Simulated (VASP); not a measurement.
# SiGe in VASP: notebook

SiGe is run at these levels: LDA; tasks: single point.

Everything below comes from runs of VASP 6.6.1. Logs are shortened: lines on timing, memory, paths and dates and some standing lists are left out, and cuts for length are marked.

## Step 1: The cell of the first run

The cell holds a slab with vacuum, 2 atoms: a = 3.931 Å, b = 3.931 Å, c = 28.000 Å, α = 90.00°, β = 90.00°, γ = 120.00°.

## Step 2: Single point, LDA

INCAR

```
ALGO     = Normal         # electronic algorithm
DIPOL    = 0.5 0.5 0.500
EDIFF    = 1E-6           # SCF threshold, eV
ENCUT    = 410            # plane-wave cutoff, eV
GGA      = CA             # functional
GGA_COMPAT= False        
IDIPOL   = 3            
ISIF     = 2              # what is computed and relaxed
ISMEAR   = 0              # smearing method
LASPH    = True           # aspherical terms in the spheres
LCHARG   = False          # write CHGCAR
LDIPOL   = True         
LREAL    = False          # projectors in reciprocal space
LWAVE    = False          # write WAVECAR
NBANDS   = 16             # bands
NELM     = 120            # most SCF steps
NELMDL   = -8           
PREC     = Accurate       # precision mode
SIGMA    = 0.1            # smearing width, eV
```

KPOINTS

```
k-points
0
Gamma
  12 12 1
```

POSCAR

```
SiGe
1.0
    3.9310000000      0.0000000000      0.0000000000
   -1.9655000000      3.4043458623      0.0000000000
    0.0000000000      0.0000000000     28.0000000000
Si Ge
1 1
Direct
    0.3333333333      0.6666666667      0.5153035714
    0.6666666667      0.3333333333      0.4846964286
```

Potentials or basis: VASP PAW LDA potentials, release 64 (Si, Ge_d).

On the command line:

```
cat potpaw_LDA.64/Si/POTCAR potpaw_LDA.64/Ge_d/POTCAR > POTCAR
mpirun -np 1 vasp_std > vasp.out
```

OUTCAR:

```text
EDIFF = 1E-6
   ENCUT = 410
   GGA = CA
   ISIF = 2
   ISMEAR = 0
   LASPH = True
   LREAL = False
   NELM = 120
   NELMDL = -8
   PREC = Accurate

 ion  position               nearest neighbor table
   1  0.333  0.667  0.515-   2 2.43   2 2.43   2 2.43
   2  0.667  0.333  0.485-   1 2.43   1 2.43   1 2.43

  LATTYP: Found a hexagonal cell.
 ALAT       =     3.9310000000
 C/A-ratio  =     7.1228694989

  Lattice vectors:

 A1 = (   3.9310000000,   0.0000000000,   0.0000000000)
 A2 = (  -1.9655000000,   3.4043458623,   0.0000000000)
 A3 = (   0.0000000000,   0.0000000000,  28.0000000000)

Analysis of symmetry for initial positions (statically):
=====================================================================
 Subroutine PRICEL returns:
 Original cell was already a primitive cell.

 Routine SETGRP: Setting up the symmetry group for a
 hexagonal supercell.

 Subroutine GETGRP returns: Found  6 space group operations
 (whereof  6 operations were pure point group operations)
 out of a pool of 24 trial point group operations.

The static configuration has the point symmetry C_3v.

Analysis of symmetry for dynamics (positions and initial velocities):
=====================================================================
 Subroutine PRICEL returns:
 Original cell was already a primitive cell.

 Routine SETGRP: Setting up the symmetry group for a
 hexagonal supercell.

 Subroutine GETGRP returns: Found  6 space group operations
 (whereof  6 operations were pure point group operations)
 out of a pool of 24 trial point group operations.

The dynamic configuration has the point symmetry C_3v.

 Subroutine INISYM returns: Found  6 space group operations
 (whereof  6 operations are pure point group operations),
 and found     1 'primitive' translations

----------------------------------------------------------------------------------------

                                     Primitive cell

  volume of cell :     374.7095

  direct lattice vectors                    reciprocal lattice vectors
     3.931000000  0.000000000  0.000000000     0.254388196  0.146871094  0.000000000
    -1.965500000  3.404345862  0.000000000     0.000000000  0.293742187  0.000000000
     0.000000000  0.000000000 28.000000000     0.000000000  0.000000000  0.035714286

  length of vectors
     3.931000000  3.931000000 28.000000000     0.293742187  0.293742187  0.035714286

  position of ions in fractional coordinates (direct lattice)
     0.333333333  0.666666667  0.515303571
     0.666666667  0.333333333  0.484696429

  ion indices of the primitive-cell ions
   primitive index   ion index
                 1           1
                 2           2

----------------------------------------------------------------------------------------

 KPOINTS: k-points

Automatic generation of k-mesh.
 Grid dimensions read from file:
 generate k-points for:   12   12    1

 Generating k-lattice:

  Cartesian coordinates                     Fractional coordinates (reciprocal lattice)
     0.021199016  0.012239258  0.000000000     0.083333333  0.000000000  0.000000000
     0.000000000  0.024478516  0.000000000     0.000000000  0.083333333  0.000000000
     0.000000000  0.000000000  0.035714286     0.000000000  0.000000000  1.000000000

  Length of vectors
     0.024478516  0.024478516  0.035714286

  Shift w.r.t. Gamma in fractional coordinates (k-lattice)
     0.000000000  0.000000000  0.000000000

 Subroutine IBZKPT returns following result:
 ===========================================

 Found     19 irreducible k-points:

 Following reciprocal coordinates:
            Coordinates               Weight
  0.000000  0.000000  0.000000      1.000000
  0.083333  0.000000  0.000000      6.000000
  0.166667  0.000000  0.000000      6.000000
  0.250000  0.000000  0.000000      6.000000
  0.333333 -0.000000  0.000000      6.000000
  0.416667  0.000000  0.000000      6.000000
[... 11 lines left out ...]
  0.333333  0.250000  0.000000     12.000000
  0.333333  0.333333  0.000000      2.000000
   k-points           NKPTS =     19   k-points in BZ     NKDIM =     19   number of bands    NBANDS=     16
   number of dos      NEDOS =    301   number of ions     NIONS =      2
   total plane-waves  NPLWV = 150528
   dimension x,y,z NGX =    28 NGY =   28 NGZ =  192
   dimension x,y,z NGXF=    56 NGYF=   56 NGZF=  384
   ions per type =               1   1
   NGX,Y,Z   is equivalent  to a cutoff of  11.84, 11.84, 11.40 a.u.
   NGXF,Y,Z  is equivalent  to a cutoff of  23.68, 23.68, 22.80 a.u.
 SYSTEM =  unknown system
   PREC   = accura    normal or accurate (medium, high low for compatibility)
   ISTART =      0    job   : 0-new  1-cont  2-samecut
   ICHARG =      2    charge: 1-file 2-atom 10-const
   ISPIN  =      1    spin polarized calculation?
   LNONCOLLINEAR =      F non collinear calculations
   LSORBIT =      F    spin-orbit coupling
   LASPH  =      T    aspherical Exc in radial PAW
   ENCUT  =  410.0 eV  30.13 Ry    5.49 a.u.   6.49  6.49 46.23*2*pi/ulx,y,z
   NELM   =    120;   NELMIN=  2; NELMDL= -8     # of ELM steps
   EDIFF  = 0.1E-05   stopping-criterion for ELM
   LREAL  =      F    real-space projection
   EDIFFG = 0.1E-04   stopping-criterion for IOM
   NSW    =      0    number of steps for IOM
   IBRION =     -1    ionic relax: 0-MD 1-quasi-New 2-CG
   NFREE  =      0    steps in history (QN), initial steepest desc. (CG)
   ISIF   =      2    stress and relaxation
   ISYM   =      2    0-nonsym 1-usesym 2-fastsym
   POTIM  = 0.5000    time-step for ionic-motion
   TEBEG  =    0.0;   TEEND  =   0.0 temperature during run
   PSTRESS=    0.0 pullay stress
   NELECT =      18.0000    total number of electrons
   NUPDOWN=      -1.0000    fix difference up-down
   EMIN   =  10.00;   EMAX   =-10.00  energy-range for DOS
   EFERMI =   0.00;   METHOD = LEGACY
   ISMEAR =     0;   SIGMA  =   0.10  broadening in eV -4-tet -1-fermi 0-gaus
   EFERMI_NEDOS =   21; number of points for ismear=-14 and -15
   IALGO  =     38    algorithm
   IMIX   =      4    mixing-type and parameters
     AMIX     =   0.40;   BMIX     =  1.00
     AMIX_MAG =   1.60;   BMIX_MAG =  1.00
  volume/ion in A,a.u.               =     187.35      1264.33
  Fermi-wavevector in a.u.,A,eV,Ry     =   0.595115  1.124604  4.818661  0.354162
  Thomas-Fermi vector in A             =   1.644956
   LORBIT       =      0    0 simple, 1 ext, 2 COOP (PROOUT), +10 PAW based schemes
   GGA     = CA    functional components
   LHFCALC =     F    Hartree Fock is set to
   AEXX    =    0.0000 exact exchange contribution
   IVDW    =     0    specifies the selected vdW correction
   LEPSILON=     F    determine dielectric tensor
   LRPA    =     F    only Hartree local field effects (RPA)
 non-spin polarized calculation
 Gauss-broadening in eV      SIGMA  =   0.10
  energy-cutoff  :      410.00
  volume of cell :      374.71
 maximum number of plane-waves:      7149
 NGX is ok and might be reduce to    28
   NGX = 13   NGY = 13   NGZ = 93

 dipolmoment           0.000000      0.000000     -0.000884 electrons x Angstroem

 number of electron      17.9999985 magnetization

 dipolmoment           0.000000      0.000000      0.002062 electrons x Angstroem

 Free energy of the ion-electron system (eV)
  ---------------------------------------------------
  ext. energy  EPLUGINS =         0.00000000
  ---------------------------------------------------
  free energy    TOTEN  =        -9.53599927 eV

  energy without entropy =       -9.53399208  energy(sigma->0) =       -9.53499568

 E-fermi :  -3.6395     XC(G=0):  -1.6886

 val. band max:       -3.6905227239   @ k =   0.3333   0.3333   0.0000
 cond. band min:      -3.6215053793   @ k =   0.0000   0.0000   0.0000
 fundamental gap:      0.0690173445
 Fermi energy:        -3.6395100819

 k-point     1 :       0.0000    0.0000    0.0000
  band No.  band energies     occupation
      1     -27.8215      2.00000
      2     -27.7929      2.00000
      3     -27.7929      2.00000
      4     -27.7213      2.00000
      5     -27.7213      2.00000
      6     -14.2688      2.00000
[... 8 lines left out ...]
     15       1.0638      0.00000
     16       1.4077      0.00000

 k-point     2 :       0.0833    0.0000    0.0000
  band No.  band energies     occupation
      1     -27.8211      2.00000
      2     -27.7931      2.00000
      3     -27.7929      2.00000
      4     -27.7213      2.00000
      5     -27.7207      2.00000
      6     -14.1906      2.00000
[... 8 lines left out ...]
     15       1.1500      0.00000
     16       1.4797      0.00000

 k-point     3 :       0.1667    0.0000    0.0000
  band No.  band energies     occupation
      1     -27.8202      2.00000
      2     -27.7938      2.00000
      3     -27.7930      2.00000
      4     -27.7214      2.00000
      5     -27.7191      2.00000
      6     -13.9582      2.00000
[... 8 lines left out ...]
     15       1.4194      0.00000
     16       1.6981      0.00000

 k-point     4 :       0.2500    0.0000    0.0000
  band No.  band energies     occupation
      1     -27.8189      2.00000
      2     -27.7947      2.00000
      3     -27.7931      2.00000
      4     -27.7216      2.00000
      5     -27.7170      2.00000
      6     -13.5794      2.00000
[... 8 lines left out ...]
     15       2.0374      0.00000
     16       2.3347      0.00000
[... 229 lines left out ...]
 k-point    17 :       0.2500    0.2500    0.0000
  band No.  band energies     occupation
      1     -27.8163      2.00000
      2     -27.7960      2.00000
      3     -27.7941      2.00000
      4     -27.7200      2.00000
      5     -27.7147      2.00000
      6     -12.3344      2.00000
[... 8 lines left out ...]
     15       3.2680      0.00000
     16       3.5363      0.00000

 k-point    18 :       0.3333    0.2500    0.0000
  band No.  band energies     occupation
      1     -27.8158      2.00000
      2     -27.7962      2.00000
      3     -27.7944      2.00000
      4     -27.7193      2.00000
      5     -27.7148      2.00000
      6     -11.8363      2.00000
[... 8 lines left out ...]
     15       3.5810      0.00000
     16       4.1594      0.00000

 k-point    19 :       0.3333    0.3333    0.0000
  band No.  band energies     occupation
      1     -27.8156      2.00000
      2     -27.7961      2.00000
      3     -27.7946      2.00000
      4     -27.7185      2.00000
      5     -27.7155      2.00000
      6     -11.5644      2.00000
[... 8 lines left out ...]
     15       3.3627      0.00000
     16       3.7363      0.00000

------------------------ aborting loop because EDIFF is reached ----------------------------------------

 vacuum level on the upper side and lower side of the slab       (xc-potential included)         0.005        -0.022

  FORCE on cell =-STRESS in cart. coord.  units (eV):
  Direction    XX          YY          ZZ          XY          YZ          ZX
  --------------------------------------------------------------------------------------
  -------------------------------------------------------------------------------------
  Total       -1.8301834     -1.8301834     -1.1789434      0.0000000      0.0000000      0.0000000
  in kB       -7.8254704     -7.8254704     -5.0409080      0.0000000      0.0000000      0.0000000
  external PRESSURE =      -6.8972829 kB  Pullay stress =       0.0000000 kB

 VOLUME and BASIS-vectors are now :
 -----------------------------------------------------------------------------
  energy-cutoff  :      410.00
  volume of cell :      374.71
      direct lattice vectors                 reciprocal lattice vectors
     3.931000000  0.000000000  0.000000000     0.254388196  0.146871094  0.000000000
    -1.965500000  3.404345862  0.000000000     0.000000000  0.293742187  0.000000000
     0.000000000  0.000000000 28.000000000     0.000000000  0.000000000  0.035714286

 POSITION                                       TOTAL-FORCE (eV/Angst)
 -----------------------------------------------------------------------------------
     -0.00000      2.26956     14.42850        -0.000000     -0.000000     -1.309132
      1.96550      1.13478     13.57150         0.000000      0.000000      1.309132
 -----------------------------------------------------------------------------------
    total drift:                               -0.000001     -0.000000      0.000903

  FREE ENERGIE OF THE ION-ELECTRON SYSTEM (eV)
  ---------------------------------------------------
  free  energy   TOTEN  =        -9.5359992692 eV

  energy  without entropy=       -9.5339920809  energy(sigma->0) =       -9.53499568

 vacuum level on the upper side and lower side of the slab         1.104         1.076
```

Run time: 2.8 min. Hardware: 1 thread of Intel Xeon 8481C, shared host; peak memory 0.33 GiB.

Results:

```
Free energy            : -9.5360 eV
Largest force          : 1.309 eV/Å
Band gap on the k mesh : zero (bands 9 and 10 overlap by 0.07 eV)
```

Forces in eV/Å, atoms in the order of the input:
```
Si   0.000  0.000 -1.309
Ge   0.000  0.000  1.309
```

## Step 3: Single point, LDA

This run uses another cell than the first one.

INCAR

```
ALGO = Normal ; DIPOL = 0.5 0.5 0.500
EDIFF = 1E-6 ; ENCUT = 410
GGA = CA ; GGA_COMPAT = F
IDIPOL = 3 ; ISIF = 2
ISMEAR = 0 ; LASPH = T
LCHARG = F ; LDIPOL = T
LREAL = F ; LWAVE = F
NBANDS = 16 ; NELM = 120
NELMDL = -8 ; PREC = Accurate
SIGMA = 0.1
```

KPOINTS is that of step 2.

POSCAR

```
SiGe
1.0
    3.8310000000      0.0000000000      0.0000000000
   -1.9155000000      3.3177433219      0.0000000000
    0.0000000000      0.0000000000     28.0000000000
Si Ge
1 1
Direct
    0.3333333333      0.6666666667      0.5076607143
    0.6666666667      0.3333333333      0.4923392857
```

Potentials or basis: VASP PAW LDA potentials, release 64 (Si, Ge_d).

On the command line:

```
cat potpaw_LDA.64/Si/POTCAR potpaw_LDA.64/Ge_d/POTCAR > POTCAR
mpirun -np 1 vasp_std > vasp.out
```

Wall time 2.5 min (1 thread of Intel Xeon (Emerald Rapids), shared host); peak memory 0.33 GiB.

Results (log left out):

| Item | Value |
| --- | --- |
| Free energy | -9.7207 eV |
| Largest force | 0.292 eV/Å |
| Band gap on the k mesh | 0.05 eV |

Forces on the atoms (eV/Å):
```
Si   0.000  0.000  0.292
Ge   0.000  0.000 -0.292
```

Levels at points of the mesh, in eV from the valence-band top:
```csv
k point,band 6,band 7,band 8,band 9,band 10,band 11,band 12,band 13
"(0.00, 0.00, 0.00)",-11.91,-3.38,-1.09,-1.09,1.45,2.67,3.42,3.42
"(0.50, 0.00, 0.00)",-9.65,-7.66,-2.71,-1.09,0.71,1.18,5.78,6.51
```

Caveat: semilocal functionals underestimate gaps, and a narrow one can read as zero.

The gap in the log of VASP goes by the Fermi energy; the results here count the filled bands.